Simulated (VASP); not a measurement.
YN:

```
Y N
1.0
     0.00000    2.43850    2.43850
     2.43850    0.00000    2.43850
     2.43850    2.43850    0.00000
Y N
1 1
Direct
  0.00000 0.00000 0.00000
  0.50000 0.50000 0.50000
```

Base run:

- Program: VASP 6.6.1
- Functional: r2SCAN
- Potentials or basis: VASP PAW PBE potentials, release 64 (Y_sv, N)
- Cutoff: 660 eV
- k mesh: 9 × 9 × 9
- Occupations: gaussian, width 0.01 eV
- Spin: no spin polarisation

Its results: band gap on the k mesh 0.64 eV (least direct gap 1.05 eV); pressure 1.7 GPa.

The run is repeated on the same cell with these changes: functional from r2SCAN to PBEsol; cutoff from 660 eV to 600 eV; occupations from gaussian, width 0.01 eV to fermi-dirac, width 0.05 eV. What comes out?

Band gap on the k mesh 0.16 eV (least direct gap 0.56 eV); pressure -2.3 GPa.

Caveats: the PAW data sets were made with another functional, which shifts forces and pressure a little; an odd mesh through Γ misses points on the zone boundary, where band edges can lie.

Wall times with 2 atoms in the input: PBEsol single point, 26 s on one MPI rank of Intel Xeon Platinum 8259CL (Skylake/Cascade Lake); r2SCAN single point, 90 s on one MPI rank of AMD EPYC 7R43 (Zen 3). Each time covers all that its run computed. The hosts were shared, so the times are rough.
